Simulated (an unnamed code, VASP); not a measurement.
## Two plane-wave programs on HfS3

```
CELL_PARAMETERS angstrom
5.14254 0.00000 0.00337
0.00000 3.60872 0.00000
-1.20191 0.00000 9.14731
ATOMIC_POSITIONS crystal
Hf 0.28504 0.75000 0.65079
Hf 0.71496 0.25000 0.34921
S 0.87704 0.75000 0.17921
S 0.12296 0.25000 0.82079
S 0.23796 0.25000 0.44836
S 0.76204 0.75000 0.55164
S 0.52686 0.25000 0.82056
S 0.47314 0.75000 0.17944
```

Alike in both runs: functional r2SCAN; k mesh 6 × 8 × 4; occupations gaussian, width 0.02 eV; no spin polarisation.

The unnamed code relaxed the structure, and its values are those at the end. VASP's run is a single point on that final structure, the one shown.

```csv
,VASP,unnamed code
version,VASP 6.6.1,unnamed code
potentials or method,"VASP PAW PBE potentials, release 64 (Hf_pv, S)","scalar-relativistic, plane waves, PAW"
plane-wave cutoff (eV),520,500
valence electrons in the cell,56,88
```

VASP gave:

| Property | Result |
| --- | --- |
| gap on the k mesh at the Fermi level (eV) | 1.49 |
| least direct gap on the mesh (eV) | 1.52 |
| pressure (GPa) | -0.8 |
| rms of the force components (eV/Å) | 0.069 |

**Question.** Which values does the unnamed code return?

**Answer.** gap on the k mesh at the Fermi level (eV): 1.48; least direct gap on the mesh (eV): 1.51; pressure (GPa): 0.0; rms of the force components (eV/Å): 0.001.

VASP's potentials were made for PBE, not for r2SCAN. VASP's potentials hold 56 valence electrons a cell and the unnamed code's 88, so a difference there can come from the potentials and not from the codes.

Spin-orbit coupling is off throughout.

Time and hardware:

|  | unnamed code | VASP |
| --- | --- | --- |
| wall time | 46 s | not given |
| run on | 4 threads | 1 core |
| processor | Intel Xeon 6975P-C (Granite Rapids) | AMD EPYC 9R45 (Zen 5) |
| launch command | `dft run input.yaml --threads 4 --pin off --max-ram 9216MiB --backend cpu --events-out ev --progress --plain --runs-dir out` | `mpirun -np 1 vasp_std > vasp.out` |

Each run was timed once on a host shared with other jobs, which can slow it. The unnamed code's time covers its whole relaxation, of 5 steps. The unnamed code was a development build.
